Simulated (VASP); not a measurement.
Here is a VASP 6.6.1 calculation.

The input INCAR:

```
PREC     = Accurate       # precision mode
ENCUT    = 520            # plane-wave cutoff, eV
EDIFF    = 1E-7           # SCF threshold, eV
ISMEAR   = 0              # smearing method
SIGMA    = 0.1            # smearing width, eV
LREAL    = F              # projectors in reciprocal space
LASPH    = T              # aspherical terms in the spheres
NELM     = 80             # most SCF steps
ALGO     = Normal         # electronic algorithm
ISIF     = 2              # what is computed and relaxed
LWAVE    = F              # write WAVECAR
LCHARG   = F              # write CHGCAR
GGA      = PE             # functional
NBANDS   = 44             # bands
```

KPOINTS

```
regular mesh
0
Gamma
  4 6 4
```

POSCAR

```
TiNiS2
1.0
    5.9472899217      0.0000000000      0.0000000000
    0.0000000000      3.3352512847      0.0000000000
   -1.2220621161      0.0000000000      6.1205815790
Ti Ni S
2 2 4
Direct
    0.6573638988      0.5000000000      0.9897259670
    0.1755597796      0.0000000000      0.0109599391
    0.7573912619      0.5000000000      0.4341541993
    0.0890877115      0.0000000000      0.5419158302
    0.5551061170      0.0000000000      0.2488507447
    0.0476081604      0.5000000000      0.2536538941
    0.4346809374      0.0000000000      0.7534608891
    0.9498688002      0.5000000000      0.7672785365
```

Potentials or basis: VASP PAW PBE potentials, release 64 (Ti_sv, Ni, S).

The run is started by

```bash
$ cat potpaw_PBE.64/Ti_sv/POTCAR potpaw_PBE.64/Ni/POTCAR potpaw_PBE.64/S/POTCAR > POTCAR
$ mpirun -np 1 vasp_std > vasp.out
```

Task: Predict the largest force.

Result: 0.043 eV/Å.

Task: Predict the band gap on the k mesh.

Result: Zero (bands 34 and 35 overlap by 0.42 eV).

Forces in eV/Å, atoms in the order of the input:
```
Ti  -0.006  0.000  0.015
Ti   0.043  0.000 -0.002
Ni   0.004  0.000  0.002
Ni  -0.005  0.000  0.008
S    0.015  0.000  0.001
S   -0.007  0.000  0.002
S   -0.015  0.000 -0.032
S   -0.028  0.000  0.006
```

Caveat: the run has no spin polarisation. Spin polarisation is off, so any magnetic state and its effect on volume and gap are missing.

Timing: the PBE single point behind this (8 atoms in its input) needed 2.5 min of wall time on one MPI rank of Intel Xeon 6975P-C (Granite Rapids). The host was shared with other jobs, which can slow a run.
